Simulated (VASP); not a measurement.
# Si7ClO15 (a cell with a defect) in VASP: further runs

The runs below take Si7ClO15 (a cell with a defect) through single point, with PBE.

Everything below comes from runs of VASP 6.6.1. Logs are shortened: lines on timing, memory, paths and dates and some standing lists are left out, and cuts for length are marked.

### Step 1. The cell of the first run

The cell holds a defect, 23 atoms: a = 8.726 Å, b = 8.726 Å, c = 7.186 Å, α = 65.69°, β = 65.69°, γ = 48.63°.

### Step 2. Single point, PBE

The input, INCAR:

```
ALGO = Normal ; EDIFF = 1E-6
ENCUT = 520 ; GGA = PE
GGA_COMPAT = F ; ISIF = 2
ISMEAR = -1 ; LASPH = T
LCHARG = T ; LELF = T
LREAL = F ; LVHAR = T
LWAVE = F ; NBANDS = 80
NELECT = 128.0 ; NELM = 120
PREC = Accurate ; SIGMA = 0.01
```

The input, KPOINTS:

```
k-points
0
Gamma
  1 1 1
```

The input, POSCAR:

```
Si7ClO15
1.0
    0.0000000000      5.0813926894      7.0944098913
    5.0813926894      0.0000000000      7.0944098913
    5.0813926894      5.0813926894      0.0000000000
Si O Cl
7 15 1
Direct
    0.2503652989      0.2544973955      0.4511476519
    0.7338097876      0.7490153664      0.9632022991
    0.0555679245      0.6997281139      0.1335521859
    0.6071801106      0.1396978675      0.5951096180
    0.4160130361      0.8361894124      0.3625849855
    0.9387606161      0.2963948132      0.8977830384
    0.0116399755     -0.0092612447      0.3038834637
    0.1359580509      0.2470564532      0.6929526259
    0.5056598054      0.8277996972      0.1083687724
    0.9424682220      0.8646005267      0.2871519682
    0.4732320368      0.2020721541      0.4399925761
    0.8604430379      0.7682118672      1.0537522212
    0.2114018921      0.8332639482      0.4155901214
    0.7753564638      0.2762846665      0.8999688365
    0.0638851815      0.1298110671      0.0952826877
    0.5861837673      0.6692281453      0.4938138876
    0.2977775708      0.0855330192      0.3575494139
    0.8654633753      0.5194400794      0.9239196912
    0.2363471224      0.6951650972      0.9600203537
    0.8032361857      0.1494343237      0.4593693668
    0.1146832597      0.4793573344      0.3087359318
    0.6928277017      0.9072343027      0.7341030190
    0.4225629676      0.3530077246      0.7783768943
```

Potentials or basis: VASP PAW PBE potentials, release 64 (Si, O, Cl).

Launch:

```bash
$ cat potpaw_PBE.64/Si/POTCAR potpaw_PBE.64/O/POTCAR potpaw_PBE.64/Cl/POTCAR > POTCAR
$ mpirun -np 1 vasp_gam > vasp.out
```

OUTCAR:

```text
EDIFF = 1E-6
   ENCUT = 520
   GGA = PE
   ISIF = 2
   ISMEAR = -1
   LASPH = T
   LREAL = F
   NELECT = 128.0
   NELM = 120
   PREC = Accurate

 ion  position               nearest neighbor table
   1  0.250  0.254  0.451-  21 1.60  17 1.61   8 1.61  11 1.65   4 3.07
   2  0.734  0.749  0.963-  18 1.60   9 1.61  12 1.61  22 1.64   5 2.99   4 3.14
   3  0.056  0.700  0.134-  19 1.54  12 1.66  21 1.67  10 1.67   7 3.00
   4  0.607  0.140  0.595-  22 1.62  20 1.62  11 1.62  23 2.03   7 2.94   1 3.07   2 3.14
   5  0.416  0.836  0.363-  16 1.54  17 1.67   9 1.68  13 1.68   7 2.99   2 2.99
   6  0.939  0.296  0.898-  14 1.54   8 1.66  18 1.67  15 1.67   7 2.99
   7  0.012  0.991  0.304-  15 1.61  10 1.62  13 1.63  20 1.66   4 2.94   6 2.99   5 2.99   3 3.00

   8  0.136  0.247  0.693-   1 1.61   6 1.66
   9  0.506  0.828  0.108-   2 1.61   5 1.68
  10  0.942  0.865  0.287-   7 1.62   3 1.67
  11  0.473  0.202  0.440-   4 1.62   1 1.65
  12  0.860  0.768  0.054-   2 1.61   3 1.66
  13  0.211  0.833  0.416-   7 1.63   5 1.68
  14  0.775  0.276  0.900-   6 1.54
  15  0.064  0.130  0.095-   7 1.61   6 1.67
  16  0.586  0.669  0.494-   5 1.54
  17  0.298  0.086  0.358-   1 1.61   5 1.67
  18  0.865  0.519  0.924-   2 1.60   6 1.67
  19  0.236  0.695  0.960-   3 1.54
  20  0.803  0.149  0.459-   4 1.62   7 1.66
  21  0.115  0.479  0.309-   1 1.60   3 1.67
  22  0.693  0.907  0.734-   4 1.62   2 1.64
  23  0.423  0.353  0.778-   4 2.03

  LATTYP: Found a body centered tetragonal cell.
 ALAT       =     7.1861744571
 C/A-ratio  =     1.9744608021

  Lattice vectors:

 A1 = (  -5.0813926894,   0.0000000000,   7.0944098913)
 A2 = (   5.0813926894,   0.0000000000,   7.0944098913)
 A3 = (   0.0000000000,   5.0813926894,  -7.0944098913)

Analysis of symmetry for initial positions (statically):
=====================================================================
 Subroutine PRICEL returns:
 Original cell was already a primitive cell.

 Routine SETGRP: Setting up the symmetry group for a
 body centered tetragonal supercell.

 Subroutine GETGRP returns: Found  1 space group operations
 (whereof  1 operations were pure point group operations)
 out of a pool of 16 trial point group operations.

The static configuration has the point symmetry C_1 .

Analysis of symmetry for dynamics (positions and initial velocities):
=====================================================================
 Subroutine PRICEL returns:
 Original cell was already a primitive cell.

 Routine SETGRP: Setting up the symmetry group for a
 body centered tetragonal supercell.

 Subroutine GETGRP returns: Found  1 space group operations
 (whereof  1 operations were pure point group operations)
 out of a pool of 16 trial point group operations.

The dynamic configuration has the point symmetry C_1 .

 Subroutine INISYM returns: Found  1 space group operations
 (whereof  1 operations are pure point group operations),
 and found     1 'primitive' translations

----------------------------------------------------------------------------------------

                                     Primitive cell

  volume of cell :     366.3632

  direct lattice vectors                    reciprocal lattice vectors
     0.000000000  5.081392689  7.094409891    -0.098398221  0.098398221  0.070478025
     5.081392689  0.000000000  7.094409891     0.098398221 -0.098398221  0.070478025
     5.081392689  5.081392689  0.000000000     0.098398221  0.098398221 -0.070478025

  length of vectors
     8.726465686  8.726465686  7.186174457     0.155985806  0.155985806  0.155985806

  position of ions in fractional coordinates (direct lattice)
     0.250365299  0.254497396  0.451147652
     0.733809788  0.749015366  0.963202299
     0.055567924  0.699728114  0.133552186
     0.607180111  0.139697867  0.595109618
     0.416013036  0.836189412  0.362584985
     0.938760616  0.296394813  0.897783038
[... 15 lines left out ...]
     0.692827702  0.907234303  0.734103019
     0.422562968  0.353007725  0.778376894

  ion indices of the primitive-cell ions
   primitive index   ion index
                 1           1
                 2           2
                 3           3
                 4           4
                 5           5
                 6           6
[... 15 lines left out ...]
                22          22
                23          23

----------------------------------------------------------------------------------------

 KPOINTS: k-points

Automatic generation of k-mesh.
 Grid dimensions read from file:
 generate k-points for:    1    1    1

 Generating k-lattice:

  Cartesian coordinates                     Fractional coordinates (reciprocal lattice)
    -0.098398221  0.098398221  0.070478025     1.000000000  0.000000000  0.000000000
     0.098398221 -0.098398221  0.070478025     0.000000000  1.000000000  0.000000000
     0.098398221  0.098398221 -0.070478025    -0.000000000 -0.000000000  1.000000000

  Length of vectors
     0.155985806  0.155985806  0.155985806

  Shift w.r.t. Gamma in fractional coordinates (k-lattice)
     0.000000000  0.000000000  0.000000000

 Subroutine IBZKPT returns following result:
 ===========================================

 Found      1 irreducible k-points:

 Following reciprocal coordinates:
            Coordinates               Weight
  0.000000  0.000000  0.000000      1.000000
   k-points           NKPTS =      1   k-points in BZ     NKDIM =      1   number of bands    NBANDS=     80
   number of dos      NEDOS =    301   number of ions     NIONS =     23
   total plane-waves  NPLWV = 264600
   dimension x,y,z NGX =    70 NGY =   70 NGZ =   54
   dimension x,y,z NGXF=   140 NGYF=  140 NGZF=  108
   ions per type =               7  15   1
   NGX,Y,Z   is equivalent  to a cutoff of  13.34, 13.34, 12.49 a.u.
   NGXF,Y,Z  is equivalent  to a cutoff of  26.67, 26.67, 24.98 a.u.
 SYSTEM =  unknown system
   PREC   = accura    normal or accurate (medium, high low for compatibility)
   ISTART =      0    job   : 0-new  1-cont  2-samecut
   ICHARG =      2    charge: 1-file 2-atom 10-const
   ISPIN  =      1    spin polarized calculation?
   LNONCOLLINEAR =      F non collinear calculations
   LSORBIT =      F    spin-orbit coupling
   LASPH  =      T    aspherical Exc in radial PAW
   ENCUT  =  520.0 eV  38.22 Ry    6.18 a.u.  16.23 16.23 13.36*2*pi/ulx,y,z
   NELM   =    120;   NELMIN=  2; NELMDL= -5     # of ELM steps
   EDIFF  = 0.1E-05   stopping-criterion for ELM
   LREAL  =      F    real-space projection
   EDIFFG = 0.1E-04   stopping-criterion for IOM
   NSW    =      0    number of steps for IOM
   IBRION =     -1    ionic relax: 0-MD 1-quasi-New 2-CG
   NFREE  =      0    steps in history (QN), initial steepest desc. (CG)
   ISIF   =      2    stress and relaxation
   ISYM   =      2    0-nonsym 1-usesym 2-fastsym
   POTIM  = 0.5000    time-step for ionic-motion
   TEBEG  =    0.0;   TEEND  =   0.0 temperature during run
   PSTRESS=    0.0 pullay stress
   NELECT =     128.0000    total number of electrons
   NUPDOWN=      -1.0000    fix difference up-down
   EMIN   =  10.00;   EMAX   =-10.00  energy-range for DOS
   EFERMI =   0.00;   METHOD = LEGACY
   ISMEAR =    -1;   SIGMA  =   0.01  broadening in eV -4-tet -1-fermi 0-gaus
   EFERMI_NEDOS =   21; number of points for ismear=-14 and -15
   IALGO  =     38    algorithm
   IMIX   =      4    mixing-type and parameters
     AMIX     =   0.40;   BMIX     =  1.00
     AMIX_MAG =   1.60;   BMIX_MAG =  1.00
  volume/ion in A,a.u.               =      15.93       107.49
  Fermi-wavevector in a.u.,A,eV,Ry     =   1.153031  2.178912 18.088672  1.329480
  Thomas-Fermi vector in A             =   2.289678
   LORBIT       =      0    0 simple, 1 ext, 2 COOP (PROOUT), +10 PAW based schemes
   GGA     = PE    functional components
   LHFCALC =     F    Hartree Fock is set to
   AEXX    =    0.0000 exact exchange contribution
   IVDW    =     0    specifies the selected vdW correction
   LEPSILON=     F    determine dielectric tensor
   LRPA    =     F    only Hartree local field effects (RPA)
 non-spin polarized calculation
  energy-cutoff  :      520.00
  volume of cell :      366.36
 maximum number of plane-waves:      4932
 NGX is ok and might be reduce to    70

 number of electron     127.9999998 magnetization

 Free energy of the ion-electron system (eV)
  ---------------------------------------------------
  ext. energy  EPLUGINS =         0.00000000
  ---------------------------------------------------
  free energy    TOTEN  =      -164.54623928 eV

  energy without entropy =     -164.54623928  energy(sigma->0) =     -164.54623928

 E-fermi :   1.3925     XC(G=0):  -8.2911

 val. band max:        1.0712757020   @ k =   0.0000   0.0000   0.0000
 cond. band min:       4.9091743976   @ k =   0.0000   0.0000   0.0000
 fundamental gap:      3.8378986956
 Fermi energy:         1.3925387914

 k-point     1 :       0.0000    0.0000    0.0000
  band No.  band energies     occupation
      1     -20.1790      2.00000
      2     -19.4399      2.00000
      3     -19.3952      2.00000
      4     -19.2797      2.00000
      5     -18.9088      2.00000
      6     -18.8532      2.00000
[... 68 lines left out ...]
     75       8.8480      0.00000
     76       8.9744      0.00000
 [bands above 76 left out]

------------------------ aborting loop because EDIFF is reached ----------------------------------------

  FORCE on cell =-STRESS in cart. coord.  units (eV):
  Direction    XX          YY          ZZ          XY          YZ          ZX
  --------------------------------------------------------------------------------------
  -------------------------------------------------------------------------------------
  Total       25.0616884     23.6774499     23.0744691     -0.5974845     -0.7988381     -1.6276115
  in kB      109.5996376    103.5460938    100.9091415     -2.6129161     -3.4934742     -7.1178618
  external PRESSURE =     104.6849576 kB  Pullay stress =       0.0000000 kB

 VOLUME and BASIS-vectors are now :
 -----------------------------------------------------------------------------
  energy-cutoff  :      520.00
  volume of cell :      366.36
      direct lattice vectors                 reciprocal lattice vectors
     0.000000000  5.081392689  7.094409891    -0.098398221  0.098398221  0.070478025
     5.081392689  0.000000000  7.094409891     0.098398221 -0.098398221  0.070478025
     5.081392689  5.081392689  0.000000000     0.098398221  0.098398221 -0.070478025

 POSITION                                       TOTAL-FORCE (eV/Angst)
 -----------------------------------------------------------------------------------
      3.58566      3.56466      3.58170        -0.008266     -0.002082      0.007300
      8.70045      8.62318     10.51977        -0.039564     -0.021298      0.018377
      4.23422      0.96099      5.35838         0.055249     -0.035757     -0.142228
      3.73385      6.10931      5.29866         0.146679     -0.039352      0.017701
      6.09144      3.95636      8.88364         0.000989     -0.112991     -0.013858
      6.06809      9.33220      8.76270        -0.002329      0.034742      0.130619
[... 15 lines left out ...]
      8.34028      7.25080     11.35150         0.005517      0.055465     -0.036692
      5.74901      6.10245      5.50222        -0.113490     -0.030117      0.015104
 -----------------------------------------------------------------------------------
    total drift:                                0.000517      0.001408     -0.000133

  FREE ENERGIE OF THE ION-ELECTRON SYSTEM (eV)
  ---------------------------------------------------
  free  energy   TOTEN  =      -164.5462392793 eV

  energy  without entropy=     -164.5462392793  energy(sigma->0) =     -164.54623928
```

Wall time 77 s (1 thread of Intel Xeon 8481C, shared host); peak memory 0.56 GiB.

Results:

```yaml
Free_energy: -164.5462 eV
Largest_force: 0.157 eV/Å
```

Forces in eV/Å, atoms in the order of the input:
```
Si  -0.008 -0.002  0.007
Si  -0.040 -0.021  0.018
Si   0.055 -0.036 -0.142
Si   0.147 -0.039  0.018
Si   0.001 -0.113 -0.014
Si  -0.002  0.035  0.131
Si   0.060  0.022 -0.016
O    0.011 -0.003 -0.012
O    0.052 -0.003 -0.004
O   -0.029 -0.025  0.010
O    0.020  0.007 -0.040
O    0.009  0.061  0.010
O    0.016  0.000  0.036
O    0.010 -0.049 -0.076
O   -0.006 -0.013  0.004
O   -0.030  0.127 -0.012
O   -0.010  0.009  0.005
O   -0.004 -0.009 -0.006
O   -0.086  0.006  0.080
O   -0.057  0.022  0.005
O   -0.001 -0.001  0.017
O    0.006  0.055 -0.037
Cl  -0.113 -0.030  0.015
```

Levels at points of the mesh, in eV from the Fermi level:
```csv
k point,band 60,band 61,band 62,band 63,band 64,band 65,band 66,band 67,band 68,band 69
"(0.00, 0.00, 0.00)",-0.65,-0.57,-0.52,-0.45,-0.32,3.52,5.96,5.98,6.26,6.57
```

Caveat: the k points lie up to 0.98 Å⁻¹ apart, too coarse for converged energies, forces and pressures; the cell carries a net charge on a neutralising background, which shifts energy and pressure; the cell is charged against a uniform background, so pressure and absolute levels hang on convention.

[end of part 1 of 2]
